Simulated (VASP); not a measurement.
Input of a VASP 6.6.1 run:

File INCAR:

```
SYSTEM = Ge
PREC     = Accurate       ! precision mode
ENCUT    = 520            ! plane-wave cutoff, eV
EDIFF    = 1E-7           ! SCF threshold, eV
ISMEAR   = 0              ! smearing method
SIGMA    = 0.15           ! smearing width, eV
LREAL    = .False.        ! projectors in reciprocal space
LASPH    = .True.         ! aspherical terms in the spheres
NELM     = 100            ! most SCF steps
ALGO     = Fast           ! electronic algorithm
ISIF     = 2              ! what is computed and relaxed
LWAVE    = .False.        ! write WAVECAR
LCHARG   = .True.         ! write CHGCAR
GGA      = CA             ! functional
LVHAR    = .True.       
NBANDS   = 66             ! bands
KPAR     = 4
```

File KPOINTS:

```
Automatic mesh
0
Gamma
  9 9 9
  0 0 0
```

Contents of POSCAR:

```
Ge
1.0
    5.0753000000      2.9302258212      2.0754666667
   -5.0753000000      2.9302258212      2.0754666667
    0.0000000000     -5.8604516424      2.0754666667
Ge
8
Direct
    0.7160372198      0.7160372198      0.7160372198
    0.2839627802      0.2839627802      0.2839627802
    0.0289443365      0.7253625346      0.5322921793
    0.5322921793      0.0289443365      0.7253625346
    0.7253625346      0.5322921793      0.0289443365
    0.9710556635      0.2746374654      0.4677078207
    0.4677078207      0.9710556635      0.2746374654
    0.2746374654      0.4677078207      0.9710556635
```

Potentials or basis: VASP PAW LDA potentials, release 64 (Ge_d).

The run is started by

```sh
$ cat potpaw_LDA.64/Ge_d/POTCAR > POTCAR
$ mpirun -np 4 vasp_std > vasp.out
```

(1) What does it give for the pressure?

(2) Estimate the band gap on the k mesh.

(3) Estimate the largest force.

Answers

(1) -7.9 GPa.

(2) zero (bands 56 and 57 overlap by 0.58 eV).

(3) 0.464 eV/Å.

Caveat: the cell stands under tension; semilocal functionals underestimate gaps, and a narrow one can read as zero.

The LDA single point behind this (8 atoms in its input) took 14 min (wall time) on 4 MPI ranks of virtual AMD Turin. The host was shared with other jobs.
